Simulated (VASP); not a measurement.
CrAgO2, 4 atoms in the cell. The structure is trigonal, space group R-3m (No. 166). Conventional cell: a = 2.993 Å, b = 2.993 Å, c = 18.559 Å, α = 90.00°, β = 90.00°, γ = 120.00°. Cr (site symmetry -3m) has 6 O at 1.99 Å within 2.6 Å. Within 2.8 Å of Ag (site symmetry -3m) lie 2 O at 2.10 Å. O (site symmetry 3m) has 3 Cr at 1.99 Å and 1 Ag at 2.10 Å and 3 O at 2.64 Å within 2.7 Å. 

- Program: VASP 6.6.1
- Task: single point
- Functional: PBE
- Potentials or basis: VASP PAW PBE potentials, release 64 (Cr_pv, Ag, O)
- Cutoff: 520 eV
- k mesh: 6 × 6 × 6
- Occupations: gaussian, width 0.1 eV
- Spin: collinear spin, ferromagnetic start
- Starting moments: [3.0, 0.0, 0.0, 0.0] μB
- Dipole correction: no
- Further INCAR settings: ALGO = Normal; EDIFF = 1e-06; NBANDS = 30

Potentials or basis: VASP PAW PBE potentials, release 64 (Cr_pv, Ag, O).

Run with:

```console
$ cat potpaw_PBE.64/Cr_pv/POTCAR potpaw_PBE.64/Ag/POTCAR potpaw_PBE.64/O/POTCAR > POTCAR
$ mpirun -np 1 vasp_std > vasp.out
```

Hardware: 1 thread of AMD EPYC 7R43 64-Core Processor (Zen 3) (shared host).

Q: Estimate the wall time of this run.

A: Run time: 9.2 min on 1 thread of AMD EPYC 7R43 64-Core Processor (Zen 3), on a shared host, peak memory 0.39 GiB. Counts: scf iterations 17, k points 32.
